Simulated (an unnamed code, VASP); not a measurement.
**BN: VASP beside the unnamed code**

```xyz
2
Lattice="2.4690 0.0000 0.0000 -1.2345 2.1382 0.0000 0.0000 0.0000 28.0000" Properties=species:S:1:pos:R:3 pbc="T T T"
B     0.0000    1.4255   14.5000
N     1.2345    0.7127   13.5000
```

Alike in both runs: task single point; functional PBE; k mesh 12 × 12 × 1; occupations gaussian, width 0.02 eV; no spin polarisation.

|  | VASP | unnamed code |
| --- | --- | --- |
| version | VASP 6.6.1 | unnamed code |
| potentials or method | VASP PAW PBE potentials, release 64 (B, N) | scalar-relativistic, plane waves, PAW |
| plane-wave cutoff (eV) | 520 | 420 |
| valence electrons in the cell | 8 | 8 |

|  | VASP | unnamed code | unnamed code less VASP |
| --- | --- | --- | --- |
| gap on the k mesh at the Fermi level (eV) | none | none | - |
| rms of the force components (eV/Å) | 4.219 | 4.225 | +0.0065 |

Atom by atom the forces differ by 0.007 eV/Å (rms over components). A gap of «none» marks a metal or a gap that the smearing closes.

Time and hardware:

- unnamed code: 1.3 s of wall time on 1 thread of an AMD EPYC 9R45 (Zen 5), started by `dft run input.yaml --threads 1 --pin off --max-ram 3072MiB --backend cpu --events-out ev --progress --plain --runs-dir out`.

Each run was timed once on a shared host, so it is rough. A run may also have computed things that aren't shown. The unnamed code was a development build.
